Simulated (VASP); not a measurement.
Write the native input for VASP 6.6.1 that does the following.

- Task: relaxation of cell and atoms
- Functional: PBE
- Potentials or basis: VASP PAW PBE potentials, release 64 (Sn_d, Ge_d)
- Cutoff: 500 eV
- k mesh: 5 × 5 × 5
- Occupations: gaussian, width 0.2 eV
- Spin: no spin polarisation
- Dipole correction: no
- Further INCAR settings: ALGO = Normal; EDIFF = 1e-07; IBRION = 2; EDIFFG = -0.08; NSW = 36; ISIF = 3

The structure of SnGe2 lies in POSCAR:

```
SnGe2
1.0
    0.0000000000      3.3068699500      3.3068699500
    3.3068699500      0.0000000000      3.3068699500
    3.3068699500      3.3068699500      0.0000000000
Sn Ge
1 2
Direct
    0.5000000000      0.5000000000      0.5000000000
    0.2500000000      0.2500000000      0.2500000000
    0.7500000000      0.7500000000      0.7500000000
```

The cell was generated, and may not be a known phase.

The input as run:

INCAR

```
SYSTEM = SnGe2
PREC     = Accurate       ! precision mode
ENCUT    = 500            ! plane-wave cutoff, eV
EDIFF    = 1E-7           ! SCF threshold, eV
ISMEAR   = 0              ! smearing method
SIGMA    = 0.2            ! smearing width, eV
LREAL    = .FALSE.        ! projectors in reciprocal space
LASPH    = .TRUE.         ! aspherical terms in the spheres
NELM     = 120            ! most SCF steps
ALGO     = Normal         ! electronic algorithm
ISIF     = 3              ! what is computed and relaxed
LWAVE    = .FALSE.        ! write WAVECAR
LCHARG   = .FALSE.        ! write CHGCAR
GGA      = PE             ! functional
IBRION   = 2              ! ionic algorithm
NSW      = 36             ! ionic steps
EDIFFG   = -0.08          ! ionic threshold
GGA_COMPAT= .FALSE.      
NELMIN   = 4
```

KPOINTS

```
regular mesh
0
G
  5 5 5
  0 0 0
```

Potentials or basis: VASP PAW PBE potentials, release 64 (Sn_d, Ge_d).

Command:

```sh
$ cat potpaw_PBE.64/Sn_d/POTCAR potpaw_PBE.64/Ge_d/POTCAR > POTCAR
$ mpirun -np 1 vasp_std > vasp.out
```

It gave:

- Relaxed volume: 26.13 Å³/atom
- Relaxed cell: a = 4.804 Å, b = 4.804 Å, c = 4.804 Å, α = 60.00°, β = 60.00°, γ = 60.00°
- Space group after relaxing (to 0.1 Å): Fm-3m (No. 225)
- Energy gained by relaxing: 26.9 meV/atom
- Ionic steps: 3
- Pressure after relaxing: 0.0 GPa
- Band gap on the k mesh: zero (bands 21 and 22 overlap by 0.99 eV)

Caveat: spin-orbit coupling is left out, which moves the levels of the heavy elements.

It took 83 s on 1 thread of Intel Xeon 8481C (shared host), peak memory 0.21 GiB.
